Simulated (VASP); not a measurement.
Wanted: the native input for a VASP 6.6.1 run.

```
Task                   : relaxation of cell and atoms
Functional             : PBE
Potentials or basis    : VASP PAW PBE potentials, release 64 (Ho_3, S), 4f in core
Cutoff                 : 500 eV
k mesh                 : 12 × 12 × 4
Occupations            : gaussian, width 0.1 eV
Spin                   : no spin polarisation
Dipole correction      : no
Further INCAR settings : ALGO = Normal; EDIFF = 1e-07; IBRION = 2; EDIFFG = -0.01; NSW = 100; ISIF = 3
```

The structure of HoS4 lies in POSCAR:

```
HoS4
1.0
    4.2786459993      0.0000000000      0.0000000000
   -2.1393229997      3.7054161292      0.0000000000
    0.0000000000      0.0000000000      8.8484347953
Ho S
1 4
Direct
    0.0000000000      0.0000000000      0.5000000000
    0.0000000000      0.0000000000      0.7868332090
    0.0000000000      0.0000000000      0.2131667910
    0.3333333333      0.6666666667      0.3079337715
    0.6666666667      0.3333333333      0.6920662285
```

The cell was generated, and may not be a known phase.

The input as run:

INCAR

```
SYSTEM = HoS4
ALGO = Normal ; EDIFF = 1E-7
EDIFFG = -0.01 ; ENCUT = 500
GGA = PE ; GGA_COMPAT = .FALSE.
IBRION = 2 ; ISIF = 3
ISMEAR = 0 ; LASPH = .TRUE.
LCHARG = .FALSE. ; LMAXMIX = 6
LREAL = .FALSE. ; LWAVE = .FALSE.
NELM = 200 ; NELMIN = 4
NSW = 100 ; PREC = Accurate
SIGMA = 0.1
```

KPOINTS

```
k-points
0
G
  12 12 4
  0 0 0
```

Potentials or basis: VASP PAW PBE potentials, release 64 (Ho_3, S), 4f in core.

The run is started by

```console
$ cat potpaw_PBE.64/Ho_3/POTCAR potpaw_PBE.64/S/POTCAR > POTCAR
$ mpirun -np 1 vasp_std > vasp.out
```

Results of the run:

```
Relaxed volume                        : 29.46 Å³/atom
Relaxed cell                          : a = 4.273 Å, b = 4.273 Å, c = 9.313 Å, α = 90.00°, β = 90.00°, γ = 120.00°
Space group after relaxing (to 0.1 Å) : P-3m1 (No. 164)
Energy gained by relaxing             : 2.5 meV/atom
Ionic steps                           : 28
Pressure after relaxing               : 0.0 GPa
Largest force after relaxing          : 0.005 eV/Å
Band gap on the k mesh                : zero (an odd number of electrons rules out a gap without spin polarisation)
```

Caveat: spin-orbit coupling is left out, which moves the levels of the heavy elements; this functional lacks dispersion, which binds layers or chains, so the pressure and a relaxed spacing across them are unreliable; the 4f electrons are frozen in the core, so they carry no moment and show no levels; the run has no spin polarisation.

Wall time 38 min on 1 thread of AMD EPYC 9R45 96-Core Processor (Zen 5), on a shared host, peak memory 0.34 GiB.
